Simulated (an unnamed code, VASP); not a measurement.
**Pd in VASP and in the unnamed code**

The input INCAR:

```
PREC = Accurate ; ENCUT = 500
EDIFF = 1E-7 ; ISMEAR = 0
SIGMA = 0.1 ; LREAL = F
LASPH = T ; NELM = 120
ALGO = Normal ; ISIF = 3
LWAVE = F ; LCHARG = F
IBRION = 2 ; NSW = 100
EDIFFG = -0.002 ; GGA_COMPAT = F
NELMIN = 4
```

Contents of KPOINTS:

```
Automatic mesh
0
Gamma
  18 18 18
```

The input POSCAR:

```
Pd
1.0
    0.0000000000      1.9227552154      1.9227552154
    1.9227552154      0.0000000000      1.9227552154
    1.9227552154      1.9227552154      0.0000000000
Pd
1
Direct
    0.0000000000      0.0000000000      0.0000000000
```

Input for the unnamed code:

```yaml
crystal:
  lattice:
    - [0.0, 1.9227552154, 1.9227552154]
    - [1.9227552154, 0.0, 1.9227552154]
    - [1.9227552154, 1.9227552154, 0.0]
  atoms:
    - { symbol: Pd, position: [0.0, 0.0, 0.0] }
basis:
  ecutwfc: 420
kpoints:
  mp_grid: { grid: [18, 18, 18] }
hamiltonian:
  xc: lda
scf:
  occupations: { method: gaussian, width: 0.1 }
output:
  forces: true
  stress: true
  eigenvalues: true
  write_density: true
  write_potential: true
  elf: true
  volumetric_format: npy
relax:
  adjacent_minimum: "off"
  f_tol: 0.002
  max_steps: 80
  cell: { stress_tol: 0.02 }
```

Alike in both runs: task relaxation of cell and atoms; functional LDA; k mesh 18 × 18 × 18; occupations gaussian, width 0.1 eV; no spin polarisation.

|  | VASP | unnamed code |
| --- | --- | --- |
| version | VASP 6.6.1 | unnamed code |
| potentials or method | VASP PAW LDA potentials, release 64 (Pd) | scalar-relativistic, plane waves, PAW |
| plane-wave cutoff (eV) | 500 | 420 |
| valence electrons in the cell | 10 | 18 |

```tsv
	VASP	unnamed code	unnamed code less VASP
gap on the k mesh at the Fermi level, each at its own relaxed structure (eV)	none	none	-
relaxed volume (Å³/atom)	14.16	14.15	-0.019
relaxed length of the cell vector where the two differ most in proportion (Å)	2.716	2.715	-0.0012
```

LDA's correlation is that of Perdew and Zunger in VASP and of Perdew and Wang (1992) in the unnamed code. A gap of «none» marks a metal or a gap that the smearing closes. VASP's potentials hold 10 valence electrons a cell and the unnamed code's 18, so a difference there can come from the potentials and not from the codes.

How long it took:

- unnamed code: 5.2 s of wall time on 2 threads of an Intel Xeon Platinum 8259CL (Skylake/Cascade Lake), started by `dft run input.yaml --threads 2 --pin off --max-ram 5120MiB --backend cpu --events-out ev --progress --plain --runs-dir out`.

Each run was timed once on a host shared with other jobs, which can slow it. The unnamed code's time covers its whole relaxation, of 4 steps. The unnamed code was a development build. These times show the scale of the cost.
